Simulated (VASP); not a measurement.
# MgO (P6_3mc) in VASP: a series of runs

Runs on MgO. Level: HSE06. Tasks: single point.

Program: VASP 6.6.1. These are calculated values, not measurements. Logs are shortened: lines on timing, memory, paths and dates and some standing lists are left out, and cuts for length are marked.

**1. The cell of the first run**

It takes space group P6_3mc (No. 186, hexagonal). Conventional cell: a = 3.354 Å, b = 3.354 Å, c = 5.135 Å, α = 90.00°, β = 90.00°, γ = 120.00°. Within 2.7 Å of Mg (site symmetry 3m) lie 4 O at 2.01 to 2.02 Å. O (site symmetry 3m) has 4 Mg at 2.01 to 2.02 Å within 2.7 Å.

**2. Single point, HSE06 (strain +2.0%)**

POSCAR reads:

```
MgO
1.0
    3.3539815726      0.0000000000      0.0000000000
   -1.6769907863      2.9046332457      0.0000000000
    0.0000000000      0.0000000000      5.1350536003
Mg O
2 2
Direct
    0.3333333333      0.6666666667     -0.0091202471
    0.6666666667      0.3333333333      0.4908797529
    0.3333333333      0.6666666667      0.3841202471
    0.6666666667      0.3333333333      0.8841202471
```

INCAR.step1 reads:

```
PREC = Accurate ; ENCUT = 520
EDIFF = 1E-5 ; ISMEAR = 0
SIGMA = 0.01 ; LREAL = F
LASPH = T ; NELM = 80
ALGO = Normal ; ISIF = 2
LWAVE = T ; NBANDS = 16
GGA = PE
```

INCAR.step2 reads:

```
PREC = Accurate ; ENCUT = 520
EDIFF = 1E-6 ; ISMEAR = 0
SIGMA = 0.01 ; LREAL = F
LASPH = T ; NELM = 80
ALGO = Normal ; ISIF = 2
LWAVE = F ; LCHARG = T
GGA = PE ; LHFCALC = T
HFSCREEN = 0.2079 ; PRECFOCK = Normal
LELF = T ; LVHAR = T
NBANDS = 16 ; ISTART = 1
```

KPOINTS reads:

```
regular mesh
0
Gamma
  6 6 4
```

Potentials or basis: VASP PAW PBE potentials, release 64 (Mg, O).

Command:

```bash
$ cat potpaw_PBE.64/Mg/POTCAR potpaw_PBE.64/O/POTCAR > POTCAR
$ cp INCAR.step1 INCAR
$ mpirun -np 1 vasp_std > vasp.out
$ cp INCAR.step2 INCAR
$ mpirun -np 1 vasp_std > vasp.out
```

OUTCAR:

```text
PREC = Accurate
   ENCUT = 520
   EDIFF = 1E-6
   ISMEAR = 0
   LREAL = F
   LASPH = T
   NELM = 80
   ISIF = 2
   GGA = PE
   LHFCALC = T
   HFSCREEN = 0.2079
   PRECFOCK = Normal
   ISTART = 1

 ion  position               nearest neighbor table
   1  0.333  0.667  0.991-   4 2.01   4 2.01   4 2.01   3 2.02   2 3.22   2 3.22   2 3.22   2 3.22
                             2 3.22   2 3.22
   2  0.667  0.333  0.491-   3 2.01   3 2.01   3 2.01   4 2.02   1 3.22   1 3.22   1 3.22   1 3.22
                             1 3.22   1 3.22
   3  0.333  0.667  0.384-   2 2.01   2 2.01   2 2.01   1 2.02
   4  0.667  0.333  0.884-   1 2.01   1 2.01   1 2.01   2 2.02

  LATTYP: Found a hexagonal cell.
 ALAT       =     3.3539815726
 C/A-ratio  =     1.5310321447

  Lattice vectors:

 A1 = (   3.3539815726,   0.0000000000,   0.0000000000)
 A2 = (  -1.6769907863,   2.9046332457,   0.0000000000)
 A3 = (   0.0000000000,   0.0000000000,   5.1350536003)

Analysis of symmetry for initial positions (statically):
=====================================================================
 Subroutine PRICEL returns:
 Original cell was already a primitive cell.

 Routine SETGRP: Setting up the symmetry group for a
 hexagonal supercell.

 Subroutine GETGRP returns: Found 12 space group operations
 (whereof  6 operations were pure point group operations)
 out of a pool of 24 trial point group operations.

The static configuration has the point symmetry C_3v.
 The point group associated with its full space group is C_6v.

Analysis of symmetry for dynamics (positions and initial velocities):
=====================================================================
 Subroutine PRICEL returns:
 Original cell was already a primitive cell.

 Routine SETGRP: Setting up the symmetry group for a
 hexagonal supercell.

 Subroutine GETGRP returns: Found 12 space group operations
 (whereof  6 operations were pure point group operations)
 out of a pool of 24 trial point group operations.

The dynamic configuration has the point symmetry C_3v.
 The point group associated with its full space group is C_6v.

 Subroutine INISYM returns: Found 12 space group operations
 (whereof  6 operations are pure point group operations),
 and found     1 'primitive' translations

----------------------------------------------------------------------------------------

                                     Primitive cell

  volume of cell :      50.0261

  direct lattice vectors                    reciprocal lattice vectors
     3.353981573  0.000000000  0.000000000     0.298153099  0.172138772  0.000000000
    -1.676990786  2.904633246  0.000000000     0.000000000  0.344277544  0.000000000
     0.000000000  0.000000000  5.135053600     0.000000000  0.000000000  0.194739934

  length of vectors
     3.353981573  3.353981573  5.135053600     0.344277544  0.344277544  0.194739934

  position of ions in fractional coordinates (direct lattice)
     0.333333333  0.666666667  0.990879753
     0.666666667  0.333333333  0.490879753
     0.333333333  0.666666667  0.384120247
     0.666666667  0.333333333  0.884120247

  ion indices of the primitive-cell ions
   primitive index   ion index
                 1           1
                 2           2
                 3           3
                 4           4

----------------------------------------------------------------------------------------

 KPOINTS: regular mesh

Automatic generation of k-mesh.
 Grid dimensions read from file:
 generate k-points for:    6    6    4

 Generating k-lattice:

  Cartesian coordinates                     Fractional coordinates (reciprocal lattice)
     0.049692183  0.028689795  0.000000000     0.166666667  0.000000000  0.000000000
     0.000000000  0.057379591  0.000000000     0.000000000  0.166666667  0.000000000
     0.000000000  0.000000000  0.048684984     0.000000000  0.000000000  0.250000000

  Length of vectors
     0.057379591  0.057379591  0.048684984

  Shift w.r.t. Gamma in fractional coordinates (k-lattice)
     0.000000000  0.000000000  0.000000000

 Subroutine IBZKPT returns following result:
 ===========================================

 Found     21 irreducible k-points:

 Following reciprocal coordinates:
            Coordinates               Weight
  0.000000  0.000000  0.000000      1.000000
  0.166667  0.000000  0.000000      6.000000
  0.333333  0.000000  0.000000      6.000000
  0.500000  0.000000  0.000000      3.000000
  0.166667  0.166667  0.000000      6.000000
  0.333333  0.166667  0.000000     12.000000
[... 13 lines left out ...]
  0.333333  0.166667  0.500000     12.000000
  0.333333  0.333333  0.500000      2.000000
   k-points           NKPTS =     21   k-points in BZ     NKDIM =    144   number of bands    NBANDS=     16
   number of dos      NEDOS =    301   number of ions     NIONS =      4
   total plane-waves  NPLWV =  31360
   dimension x,y,z NGX =    28 NGY =   28 NGZ =   40
   dimension x,y,z NGXF=    56 NGYF=   56 NGZF=   80
   ions per type =               2   2
   NGX,Y,Z   is equivalent  to a cutoff of  13.88, 13.88, 12.95 a.u.
   NGXF,Y,Z  is equivalent  to a cutoff of  27.76, 27.76, 25.90 a.u.
 SYSTEM =  unknown system
   PREC   = accura    normal or accurate (medium, high low for compatibility)
   ISTART =      1    job   : 0-new  1-cont  2-samecut
   ICHARG =      0    charge: 1-file 2-atom 10-const
   ISPIN  =      1    spin polarized calculation?
   LNONCOLLINEAR =      F non collinear calculations
   LSORBIT =      F    spin-orbit coupling
   LASPH  =      T    aspherical Exc in radial PAW
   ENCUT  =  520.0 eV  38.22 Ry    6.18 a.u.   6.24  6.24  9.55*2*pi/ulx,y,z
   NELM   =     80;   NELMIN=  2; NELMDL=  0     # of ELM steps
   EDIFF  = 0.1E-05   stopping-criterion for ELM
   LREAL  =      F    real-space projection
   EDIFFG = 0.1E-04   stopping-criterion for IOM
   NSW    =      0    number of steps for IOM
   IBRION =     -1    ionic relax: 0-MD 1-quasi-New 2-CG
   NFREE  =      0    steps in history (QN), initial steepest desc. (CG)
   ISIF   =      2    stress and relaxation
   ISYM   =      3    0-nonsym 1-usesym 2-fastsym
   POTIM  = 0.5000    time-step for ionic-motion
   TEBEG  =    0.0;   TEEND  =   0.0 temperature during run
   PSTRESS=    0.0 pullay stress
   NELECT =      16.0000    total number of electrons
   NUPDOWN=      -1.0000    fix difference up-down
   EMIN   =  10.00;   EMAX   =-10.00  energy-range for DOS
   EFERMI =   0.00;   METHOD = LEGACY
   ISMEAR =     0;   SIGMA  =   0.01  broadening in eV -4-tet -1-fermi 0-gaus
   EFERMI_NEDOS =   21; number of points for ismear=-14 and -15
   IALGO  =     38    algorithm
   IMIX   =      1    mixing-type and parameters
     AMIX     =   0.40;   BMIX     =  1.00
     AMIX_MAG =   1.60;   BMIX_MAG =  1.00
  volume/ion in A,a.u.               =      12.51        84.40
  Fermi-wavevector in a.u.,A,eV,Ry     =   1.119565  2.115670 17.053882  1.253425
  Thomas-Fermi vector in A             =   2.256205
   LORBIT       =      0    0 simple, 1 ext, 2 COOP (PROOUT), +10 PAW based schemes
   GGA     = PE    functional components
   LHFCALC =     T    Hartree Fock is set to
   PRECFOCK=normal    Normal, Fast or Accurate (Low or Medium for compatibility)
   ENCUT4O =  -1.0   cutoff for four orbital integrals eV
   NKREDX  =     1    reduce k-point grid by
   NKREDY  =     1    reduce k-point grid by
   NKREDZ  =     1    reduce k-point grid by
   AEXX    =    0.2500 exact exchange contribution
   HFSCREEN=    0.2079 screening length (either q_TF or 0.3 A-1)
   HFSCREENC=   0.2079 screening length for correlation (either q_TF or 0.3 A-1)
   ENCUTFOCK=  -1.0 apply spherical cutoff to Coloumb kernel
   IVDW    =     0    specifies the selected vdW correction
   LEPSILON=     F    determine dielectric tensor
   LRPA    =     F    only Hartree local field effects (RPA)
 non-spin polarized calculation
 Gauss-broadening in eV      SIGMA  =   0.01
  energy-cutoff  :      520.00
  volume of cell :       50.03
 maximum number of plane-waves:      1363
 NGX is ok and might be reduce to    28

 number of electron      16.0000001 magnetization

 Free energy of the ion-electron system (eV)
  ---------------------------------------------------
  ext. energy  EPLUGINS =         0.00000000
  ---------------------------------------------------
  free energy    TOTEN  =       -27.96701021 eV

  energy without entropy =      -27.96701021  energy(sigma->0) =      -27.96701021

 E-fermi :  -0.3892     XC(G=0):  -7.8356

 val. band max:       -0.4302812122   @ k =   0.0000   0.0000   0.0000
 cond. band min:       4.3552569690   @ k =   0.0000   0.0000   0.0000
 fundamental gap:      4.7855381812
 Fermi energy:        -0.3891625063

 k-point     1 :       0.0000    0.0000    0.0000
  band No.  band energies     occupation
      1     -17.9431      2.00000
      2     -17.2133      2.00000
      3      -3.6934      2.00000
      4      -1.1233      2.00000
      5      -1.1233      2.00000
      6      -0.7823      2.00000
[... 8 lines left out ...]
     15      17.5631      0.00000
     16      17.5631      0.00000

 k-point     2 :       0.1667    0.0000    0.0000
  band No.  band energies     occupation
      1     -17.8170      2.00000
      2     -17.1709      2.00000
      3      -3.4230      2.00000
      4      -1.7843      2.00000
      5      -1.4377      2.00000
      6      -1.2894      2.00000
[... 8 lines left out ...]
     15      16.6198      0.00000
     16      17.0109      0.00000

 k-point     3 :       0.3333    0.0000    0.0000
  band No.  band energies     occupation
      1     -17.5299      2.00000
      2     -17.1101      2.00000
      3      -2.9903      2.00000
      4      -2.7238      2.00000
      5      -2.2657      2.00000
      6      -1.5578      2.00000
[... 8 lines left out ...]
     15      15.5598      0.00000
     16      16.8118      0.00000
[... 305 lines left out ...]
 k-point    20 :       0.3333    0.1667    0.5000
  band No.  band energies     occupation
      1     -17.2250      2.00000
      2     -17.2250      2.00000
      3      -3.3014      2.00000
      4      -3.3014      2.00000
      5      -1.8428      2.00000
      6      -1.8428      2.00000
[... 8 lines left out ...]
     15      16.5146      0.00000
     16      16.5146      0.00000

 k-point    21 :       0.3333    0.3333    0.5000
  band No.  band energies     occupation
      1     -17.1781      2.00000
      2     -17.1781      2.00000
      3      -3.0255      2.00000
      4      -3.0255      2.00000
      5      -2.4835      2.00000
      6      -2.4835      2.00000
[... 8 lines left out ...]
     15      16.9891      0.00000
     16      16.9891      0.00000

------------------------ aborting loop because EDIFF is reached ----------------------------------------

  FORCE on cell =-STRESS in cart. coord.  units (eV):
  Direction    XX          YY          ZZ          XY          YZ          ZX
  --------------------------------------------------------------------------------------
  -------------------------------------------------------------------------------------
  Total       -2.2999862     -2.2999862     -1.8055289      0.0000000      0.0000000      0.0000000
  in kB      -73.6612096    -73.6612096    -57.8253224      0.0000000      0.0000000      0.0000000
  external PRESSURE =     -68.3825805 kB  Pullay stress =       0.0000000 kB

 VOLUME and BASIS-vectors are now :
 -----------------------------------------------------------------------------
  energy-cutoff  :      520.00
  volume of cell :       50.03
      direct lattice vectors                 reciprocal lattice vectors
     3.353981573  0.000000000  0.000000000     0.298153099  0.172138772  0.000000000
    -1.676990786  2.904633246  0.000000000     0.000000000  0.344277544  0.000000000
     0.000000000  0.000000000  5.135053600     0.000000000  0.000000000  0.194739934

 POSITION                                       TOTAL-FORCE (eV/Angst)
 -----------------------------------------------------------------------------------
     -0.00000      1.93642      5.08822         0.000000     -0.000000      0.004916
      1.67699      0.96821      2.52069        -0.000000      0.000000      0.004916
     -0.00000      1.93642      1.97248         0.000000      0.000000     -0.004916
      1.67699      0.96821      4.54000        -0.000000     -0.000000     -0.004916
 -----------------------------------------------------------------------------------
    total drift:                               -0.000000     -0.000001      0.000095

  FREE ENERGIE OF THE ION-ELECTRON SYSTEM (eV)
  ---------------------------------------------------
  free  energy   TOTEN  =       -27.9670102110 eV

  energy  without entropy=      -27.9670102110  energy(sigma->0) =      -27.96701021
```

Wall time 20 min (1 thread of Intel Xeon 6975P-C (Granite Rapids), shared host); peak memory 0.28 GiB.

What came out:

```
Free energy            : -27.9670 eV
Pressure               : -6.8 GPa
Largest force          : 0.005 eV/Å
Band gap on the k mesh : 4.79 eV
```

Forces on the atoms (eV/Å):
```
Mg   0.000  0.000  0.005
Mg   0.000  0.000  0.005
O    0.000  0.000 -0.005
O    0.000  0.000 -0.005
```

Levels at points of the mesh, in eV from the valence-band top:
```csv
k point,band 5,band 6,band 7,band 8,band 9,band 10,band 11,band 12
"(0.00, 0.00, 0.00)",-0.69,-0.35,-0.35,0.00,4.79,9.88,11.77,15.72
"(0.50, 0.00, 0.00)",-1.73,-1.25,-0.80,-0.48,9.32,9.52,10.65,12.27
"(0.00, 0.00, 0.50)",-0.53,-0.53,-0.53,-0.53,7.30,7.30,14.58,14.58
"(0.50, 0.00, 0.50)",-0.88,-0.88,-0.70,-0.70,8.85,8.85,12.35,12.35
```

Caveat: the cell differs from its parent crystal (strain +2.0%); the cell stands under tension; the structure was generated, so it needn't be the stable form of MgO; the PAW data sets were made with another functional, which shifts forces and pressure a little.

(Part 1 of 2 ends here.)
